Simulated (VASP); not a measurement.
# SiSO in VASP: settings compared

SiSO is run at these levels: HSE06, PBE0; tasks: single point.

Program: VASP 6.6.1. These are calculated values, not measurements. Logs are shortened: lines on timing, memory, paths and dates and some standing lists are left out, and cuts for length are marked.

### Step 1. The cell of the first run

The cell holds a slab with vacuum, 3 atoms: a = 2.980 Å, b = 2.980 Å, c = 28.406 Å, α = 90.00°, β = 90.00°, γ = 120.00°.

### Step 2. Single point, HSE06

Contents of POSCAR:

```
SiSO
1.0
    2.9796732742      0.0000000000      0.0000000000
   -1.4898366371      2.5804727504      0.0000000000
    0.0000000000      0.0000000000     28.4059763536
Si O S
1 1 1
Direct
    0.0000000000      0.0000000000      0.3227984950
    0.3333333333      0.6666666667      0.3527300077
    0.6666666667      0.3333333333      0.2749757033
```

Contents of INCAR.step1:

```
SYSTEM = SiSO
PREC     = Accurate       ! precision mode
ENCUT    = 520            ! plane-wave cutoff, eV
EDIFF    = 1E-5           ! SCF threshold, eV
ISMEAR   = -1             ! smearing method
SIGMA    = 0.02           ! smearing width, eV
LREAL    = .FALSE.        ! projectors in reciprocal space
LASPH    = .TRUE.         ! aspherical terms in the spheres
NELM     = 60             ! most SCF steps
ALGO     = Normal         ! electronic algorithm
ISIF     = 2              ! what is computed and relaxed
LWAVE    = .TRUE.         ! write WAVECAR
LCHARG   = .FALSE.        ! write CHGCAR
LDIPOL   = .TRUE.       
IDIPOL   = 3            
DIPOL    = 0.5 0.5 0.317
GGA      = PE             ! functional
NBANDS   = 15             ! bands
```

Contents of INCAR.step2:

```
SYSTEM = SiSO
PREC     = Accurate       ! precision mode
ENCUT    = 520            ! plane-wave cutoff, eV
EDIFF    = 1E-7           ! SCF threshold, eV
ISMEAR   = -1             ! smearing method
SIGMA    = 0.02           ! smearing width, eV
LREAL    = .FALSE.        ! projectors in reciprocal space
LASPH    = .TRUE.         ! aspherical terms in the spheres
NELM     = 60             ! most SCF steps
ALGO     = Normal         ! electronic algorithm
ISIF     = 2              ! what is computed and relaxed
LWAVE    = .FALSE.        ! write WAVECAR
LCHARG   = .FALSE.        ! write CHGCAR
LDIPOL   = .TRUE.       
IDIPOL   = 3            
DIPOL    = 0.5 0.5 0.317
GGA      = PE             ! functional
LHFCALC  = .TRUE.         ! exact exchange
HFSCREEN = 0.2079         ! screening, 1/A
PRECFOCK = Normal       
ISTART   = 1            
NBANDS   = 15             ! bands
```

Contents of KPOINTS:

```
Automatic mesh
0
G
  6 6 1
  0 0 0
```

Potentials or basis: VASP PAW PBE potentials, release 64 (Si, O, S).

Launch:

```bash
$ cat potpaw_PBE.64/Si/POTCAR potpaw_PBE.64/O/POTCAR potpaw_PBE.64/S/POTCAR > POTCAR
$ cp INCAR.step1 INCAR
$ mpirun -np 1 vasp_std > vasp.out
$ cp INCAR.step2 INCAR
$ mpirun -np 1 vasp_std > vasp.out
```

OUTCAR:

```text
SYSTEM = SiSO
   PREC = Accurate
   ENCUT = 520
   EDIFF = 1E-7
   ISMEAR = -1
   LREAL = .FALSE.
   LASPH = .TRUE.
   NELM = 60
   ISIF = 2
   GGA = PE
   LHFCALC = .TRUE.
   HFSCREEN = 0.2079
   PRECFOCK = Normal
   ISTART = 1

 ion  position               nearest neighbor table
   1  0.000  0.000  0.323-   2 1.92   2 1.92   2 1.92   3 2.19   3 2.19   3 2.19
   2  0.333  0.667  0.353-   1 1.92   1 1.92   1 1.92
   3  0.667  0.333  0.275-   1 2.19   1 2.19   1 2.19

  LATTYP: Found a hexagonal cell.
 ALAT       =     2.9796732742
 C/A-ratio  =     9.5332520513

  Lattice vectors:

 A1 = (   2.9796732742,   0.0000000000,   0.0000000000)
 A2 = (  -1.4898366371,   2.5804727504,   0.0000000000)
 A3 = (   0.0000000000,   0.0000000000,  28.4059763536)

Analysis of symmetry for initial positions (statically):
=====================================================================
 Subroutine PRICEL returns:
 Original cell was already a primitive cell.

 Routine SETGRP: Setting up the symmetry group for a
 hexagonal supercell.

 Subroutine GETGRP returns: Found  6 space group operations
 (whereof  6 operations were pure point group operations)
 out of a pool of 24 trial point group operations.

The static configuration has the point symmetry C_3v.

Analysis of symmetry for dynamics (positions and initial velocities):
=====================================================================
 Subroutine PRICEL returns:
 Original cell was already a primitive cell.

 Routine SETGRP: Setting up the symmetry group for a
 hexagonal supercell.

 Subroutine GETGRP returns: Found  6 space group operations
 (whereof  6 operations were pure point group operations)
 out of a pool of 24 trial point group operations.

The dynamic configuration has the point symmetry C_3v.

 Subroutine INISYM returns: Found  6 space group operations
 (whereof  6 operations are pure point group operations),
 and found     1 'primitive' translations

----------------------------------------------------------------------------------------

                                     Primitive cell

  volume of cell :     218.4126

  direct lattice vectors                    reciprocal lattice vectors
     2.979673274  0.000000000  0.000000000     0.335607266  0.193762945  0.000000000
    -1.489836637  2.580472750  0.000000000     0.000000000  0.387525890  0.000000000
     0.000000000  0.000000000 28.405976354     0.000000000  0.000000000  0.035203859

  length of vectors
     2.979673274  2.979673274 28.405976354     0.387525890  0.387525890  0.035203859

  position of ions in fractional coordinates (direct lattice)
     0.000000000  0.000000000  0.322798495
     0.333333333  0.666666667  0.352730008
     0.666666667  0.333333333  0.274975703

  ion indices of the primitive-cell ions
   primitive index   ion index
                 1           1
                 2           2
                 3           3

----------------------------------------------------------------------------------------

 KPOINTS: Automatic mesh

Automatic generation of k-mesh.
 Grid dimensions read from file:
 generate k-points for:    6    6    1

 Generating k-lattice:

  Cartesian coordinates                     Fractional coordinates (reciprocal lattice)
     0.055934544  0.032293824  0.000000000     0.166666667 -0.000000000  0.000000000
     0.000000000  0.064587648  0.000000000     0.000000000  0.166666667  0.000000000
     0.000000000  0.000000000  0.035203859     0.000000000  0.000000000  1.000000000

  Length of vectors
     0.064587648  0.064587648  0.035203859

  Shift w.r.t. Gamma in fractional coordinates (k-lattice)
     0.000000000  0.000000000  0.000000000

 Subroutine IBZKPT returns following result:
 ===========================================

 Found      7 irreducible k-points:

 Following reciprocal coordinates:
            Coordinates               Weight
  0.000000  0.000000  0.000000      1.000000
  0.166667  0.000000  0.000000      6.000000
  0.333333  0.000000  0.000000      6.000000
  0.500000  0.000000  0.000000      3.000000
  0.166667  0.166667  0.000000      6.000000
  0.333333  0.166667  0.000000     12.000000
  0.333333  0.333333  0.000000      2.000000
   k-points           NKPTS =      7   k-points in BZ     NKDIM =     36   number of bands    NBANDS=     15
   number of dos      NEDOS =    301   number of ions     NIONS =      3
   total plane-waves  NPLWV = 124416
   dimension x,y,z NGX =    24 NGY =   24 NGZ =  216
   dimension x,y,z NGXF=    48 NGYF=   48 NGZF=  432
   ions per type =               1   1   1
   NGX,Y,Z   is equivalent  to a cutoff of  13.39, 13.39, 12.64 a.u.
   NGXF,Y,Z  is equivalent  to a cutoff of  26.78, 26.78, 25.28 a.u.
 SYSTEM =  SiSO
   PREC   = accura    normal or accurate (medium, high low for compatibility)
   ISTART =      1    job   : 0-new  1-cont  2-samecut
   ICHARG =      0    charge: 1-file 2-atom 10-const
   ISPIN  =      1    spin polarized calculation?
   LNONCOLLINEAR =      F non collinear calculations
   LSORBIT =      F    spin-orbit coupling
   LASPH  =      T    aspherical Exc in radial PAW
   ENCUT  =  520.0 eV  38.22 Ry    6.18 a.u.   5.54  5.54 52.82*2*pi/ulx,y,z
   NELM   =     60;   NELMIN=  2; NELMDL=  0     # of ELM steps
   EDIFF  = 0.1E-06   stopping-criterion for ELM
   LREAL  =      F    real-space projection
   EDIFFG = 0.1E-05   stopping-criterion for IOM
   NSW    =      0    number of steps for IOM
   IBRION =     -1    ionic relax: 0-MD 1-quasi-New 2-CG
   NFREE  =      0    steps in history (QN), initial steepest desc. (CG)
   ISIF   =      2    stress and relaxation
   ISYM   =      3    0-nonsym 1-usesym 2-fastsym
   POTIM  = 0.5000    time-step for ionic-motion
   TEBEG  =    0.0;   TEEND  =   0.0 temperature during run
   PSTRESS=    0.0 pullay stress
   NELECT =      16.0000    total number of electrons
   NUPDOWN=      -1.0000    fix difference up-down
   EMIN   =  10.00;   EMAX   =-10.00  energy-range for DOS
   EFERMI =   0.00;   METHOD = LEGACY
   ISMEAR =    -1;   SIGMA  =   0.02  broadening in eV -4-tet -1-fermi 0-gaus
   EFERMI_NEDOS =   21; number of points for ismear=-14 and -15
   IALGO  =     38    algorithm
   IMIX   =      1    mixing-type and parameters
     AMIX     =   0.40;   BMIX     =  1.00
     AMIX_MAG =   1.60;   BMIX_MAG =  1.00
  volume/ion in A,a.u.               =      72.80       491.31
  Fermi-wavevector in a.u.,A,eV,Ry     =   0.684997  1.294457  6.384146  0.469221
  Thomas-Fermi vector in A             =   1.764812
   LORBIT       =      0    0 simple, 1 ext, 2 COOP (PROOUT), +10 PAW based schemes
   GGA     = PE    functional components
   LHFCALC =     T    Hartree Fock is set to
   PRECFOCK=normal    Normal, Fast or Accurate (Low or Medium for compatibility)
   ENCUT4O =  -1.0   cutoff for four orbital integrals eV
   NKREDX  =     1    reduce k-point grid by
   NKREDY  =     1    reduce k-point grid by
   NKREDZ  =     1    reduce k-point grid by
   AEXX    =    0.2500 exact exchange contribution
   HFSCREEN=    0.2079 screening length (either q_TF or 0.3 A-1)
   HFSCREENC=   0.2079 screening length for correlation (either q_TF or 0.3 A-1)
   ENCUTFOCK=  -1.0 apply spherical cutoff to Coloumb kernel
   IVDW    =     0    specifies the selected vdW correction
   LEPSILON=     F    determine dielectric tensor
   LRPA    =     F    only Hartree local field effects (RPA)
 non-spin polarized calculation
  energy-cutoff  :      520.00
  volume of cell :      218.41
 maximum number of plane-waves:      5997
 NGX is ok and might be reduce to    24
  NGX = 18; NGY = 18; NGZ =162

 number of electron      16.0000001 magnetization

 dipolmoment           0.000000      0.000000      0.015696 electrons x Angstroem

 Free energy of the ion-electron system (eV)
  ---------------------------------------------------
  ext. energy  EPLUGINS =         0.00000000
  ---------------------------------------------------
  free energy    TOTEN  =       -22.05250434 eV

  energy without entropy =      -22.05250434  energy(sigma->0) =      -22.05250434

 E-fermi :  -3.3366     XC(G=0):  -1.8192

 val. band max:       -3.7539968777   @ k =   0.0000   0.0000   0.0000
 cond. band min:      -1.3878272819   @ k =   0.0000   0.0000   0.0000
 fundamental gap:      2.3661695958
 Fermi energy:        -3.3365706156

 k-point     1 :       0.0000    0.0000    0.0000
  band No.  band energies     occupation
      1     -27.2028      2.00000
      2     -20.9923      2.00000
      3     -11.5774      2.00000
      4      -9.1054      2.00000
      5      -9.1054      2.00000
      6      -7.2349      2.00000
      7      -3.7540      2.00000
      8      -3.7540      2.00000
      9      -1.3878      0.00000
     10       1.8115      0.00000
     11       2.2428      0.00000
     12       2.3909      0.00000
     13       2.7609      0.00000
     14       3.2933      0.00000
     15       3.6972      0.00000

 k-point     2 :       0.1667    0.0000    0.0000
  band No.  band energies     occupation
      1     -26.9073      2.00000
      2     -20.5584      2.00000
      3     -11.5823      2.00000
      4     -10.3678      2.00000
      5      -9.4621      2.00000
      6      -6.9067      2.00000
      7      -6.2771      2.00000
      8      -4.3176      2.00000
      9      -0.1544      0.00000
     10       2.1752      0.00000
     11       2.4679      0.00000
     12       2.8689      0.00000
     13       3.1141      0.00000
     14       3.3507      0.00000
     15       3.9392      0.00000

 k-point     3 :       0.3333    0.0000    0.0000
  band No.  band energies     occupation
      1     -26.2359      2.00000
      2     -19.4230      2.00000
      3     -13.3033      2.00000
      4     -11.0812      2.00000
      5     -10.0857      2.00000
      6      -8.8676      2.00000
      7      -6.6335      2.00000
      8      -5.1918      2.00000
      9      -0.3475      0.00000
     10       2.4013      0.00000
     11       3.0776      0.00000
     12       4.5269      0.00000
     13       4.7003      0.00000
     14       4.9308      0.00000
     15       5.2698      0.00000

 k-point     4 :       0.5000    0.0000    0.0000
  band No.  band energies     occupation
      1     -25.8457      2.00000
      2     -18.5663      2.00000
      3     -14.3514      2.00000
      4     -12.3658      2.00000
      5     -10.3627      2.00000
      6      -8.6218      2.00000
      7      -6.6781      2.00000
      8      -5.5526      2.00000
      9      -1.2623      0.00000
     10       2.6045      0.00000
     11       3.0672      0.00000
     12       5.5043      0.00000
     13       5.9891      0.00000
     14       6.6453      0.00000
     15       7.4992      0.00000

 k-point     5 :       0.1667    0.1667    0.0000
  band No.  band energies     occupation
      1     -26.4187      2.00000
      2     -19.7558      2.00000
      3     -12.4917      2.00000
      4     -10.8901      2.00000
      5     -10.3708      2.00000
      6      -8.0450      2.00000
      7      -6.7831      2.00000
      8      -5.7783      2.00000
      9       0.9925      0.00000
     10       2.3645      0.00000
     11       3.4815      0.00000
     12       4.0652      0.00000
     13       4.3366      0.00000
     14       4.5189      0.00000
     15       4.8389      0.00000

 k-point     6 :       0.3333    0.1667    0.0000
  band No.  band energies     occupation
      1     -25.8613      2.00000
      2     -18.5550      2.00000
      3     -13.9636      2.00000
      4     -12.0435      2.00000
      5     -10.9180      2.00000
      6      -9.0091      2.00000
      7      -7.0207      2.00000
      8      -6.2746      2.00000
      9       0.3206      0.00000
     10       3.7008      0.00000
     11       4.2342      0.00000
     12       4.7842      0.00000
     13       5.4306      0.00000
     14       6.4051      0.00000
     15       6.5144      0.00000

 k-point     7 :       0.3333    0.3333    0.0000
  band No.  band energies     occupation
      1     -25.6708      2.00000
      2     -17.8674      2.00000
      3     -14.5460      2.00000
      4     -11.8800      2.00000
      5     -11.2645      2.00000
      6     -10.4259      2.00000
      7      -7.3013      2.00000
      8      -6.2322      2.00000
      9       1.0168      0.00000
     10       3.1045      0.00000
     11       4.7414      0.00000
     12       5.6645      0.00000
     13       8.0829      0.00000
     14       8.4231      0.00000
     15       8.8728      0.00000

------------------------ aborting loop because EDIFF is reached ----------------------------------------

 vacuum level on the upper side and lower side of the slab       (xc-potential included)         0.182        -0.181

  FORCE on cell =-STRESS in cart. coord.  units (eV):
  Direction    XX          YY          ZZ          XY          YZ          ZX
  --------------------------------------------------------------------------------------
  -------------------------------------------------------------------------------------
  Total       -0.0702080     -0.0702080     -0.1285529      0.0000000      0.0000000      0.0000000
  in kB       -0.5150143     -0.5150143     -0.9430066      0.0000000      0.0000000      0.0000000
  external PRESSURE =      -0.6576784 kB  Pullay stress =       0.0000000 kB

 VOLUME and BASIS-vectors are now :
 -----------------------------------------------------------------------------
  energy-cutoff  :      520.00
  volume of cell :      218.41
      direct lattice vectors                 reciprocal lattice vectors
     2.979673274  0.000000000  0.000000000     0.335607266  0.193762945  0.000000000
    -1.489836637  2.580472750  0.000000000     0.000000000  0.387525890  0.000000000
     0.000000000  0.000000000 28.405976354     0.000000000  0.000000000  0.035203859

 POSITION                                       TOTAL-FORCE (eV/Angst)
 -----------------------------------------------------------------------------------
      0.00000      0.00000      9.16941         0.000000     -0.000000     -0.079984
     -0.00000      1.72032     10.01964        -0.000000      0.000000      0.005616
      1.48984      0.86016      7.81095         0.000000     -0.000000      0.074368
 -----------------------------------------------------------------------------------
    total drift:                               -0.000000     -0.000000     -0.000037

  FREE ENERGIE OF THE ION-ELECTRON SYSTEM (eV)
  ---------------------------------------------------
  free  energy   TOTEN  =       -22.0525043433 eV

  energy  without entropy=      -22.0525043433  energy(sigma->0) =      -22.05250434

 vacuum level on the upper side and lower side of the slab         2.412         2.042
```

Run time: 21 min. Hardware: 1 thread of Intel Xeon Platinum 8488C (Sapphire Rapids), shared host; peak memory 0.47 GiB.

What came out:

```yaml
Free_energy: -22.0525 eV
Largest_force: 0.080 eV/Å
Band_gap_on_the_k_mesh: 2.37 eV
```

Forces on the atoms (eV/Å):
```
Si   0.000  0.000 -0.080
O    0.000  0.000  0.006
S    0.000  0.000  0.074
```

Caveat: the PAW data sets were made with another functional, which shifts forces and pressure a little.

(Part 1 of 2 ends here.)
